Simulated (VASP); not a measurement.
Set up this calculation in VASP 6.6.1, as the native input.

| Quantity | Value |
| --- | --- |
| Task | single point |
| Functional | PBE |
| Potentials or basis | VASP PAW PBE potentials, release 64 (Ti_sv, H) |
| Cutoff | 520 eV |
| k mesh | 6 × 6 × 1 |
| Occupations | gaussian, width 0.1 eV |
| Spin | no spin polarisation |
| Dipole correction | yes |
| Further INCAR settings | ALGO = Normal; EDIFF = 1e-06; NBANDS = 47 |

The structure of Ti3H lies in POSCAR:

```
Ti3H
1.0
    4.6039800811      0.0000000000      0.0000000000
   -2.3019900405      3.9871637087      0.0000000000
    0.0000000000      0.0000000000     22.4969948581
Ti H
6 2
Direct
    0.6666666667      0.3333333333      0.1778015253
    0.3333333333      0.6666666667      0.2195752601
    0.0000000000      0.0000000000      0.2613489950
    0.6666666667      0.3333333333      0.2980583739
    0.3333333333      0.6666666667      0.3304600279
    0.0000000000      0.0000000000      0.3776946615
    0.2592832011      0.7407167989      0.4119214551
    0.4073834656      0.5926165344      0.4119214551
```

The input as run:

INCAR

```
  ALGO = Normal
  DIPOL = 0.5 0.5 0.311
  EDIFF = 1E-6
  ENCUT = 520
  GGA = PE
  IDIPOL = 3
  ISIF = 2
  ISMEAR = 0
  LASPH = T
  LCHARG = F
  LDIPOL = T
  LREAL = F
  LWAVE = F
  NBANDS = 47
  NELM = 100
  PREC = Accurate
  SIGMA = 0.1
```

KPOINTS

```
k-points
0
Gamma
  6 6 1
```

Potentials or basis: VASP PAW PBE potentials, release 64 (Ti_sv, H).

The run is started by

```console
$ cat potpaw_PBE.64/Ti_sv/POTCAR potpaw_PBE.64/H/POTCAR > POTCAR
$ mpirun -np 1 vasp_std > vasp.out
```

It gave:

```yaml
Largest_force: 1.588 eV/Å
Band_gap_on_the_k_mesh: zero (bands 37 and 38 overlap by 0.12 eV)
```

Run time: 7 min on 1 thread of Intel(R) Xeon(R) 6975P-C (Granite Rapids), with other jobs on the host, peak memory 0.56 GiB.
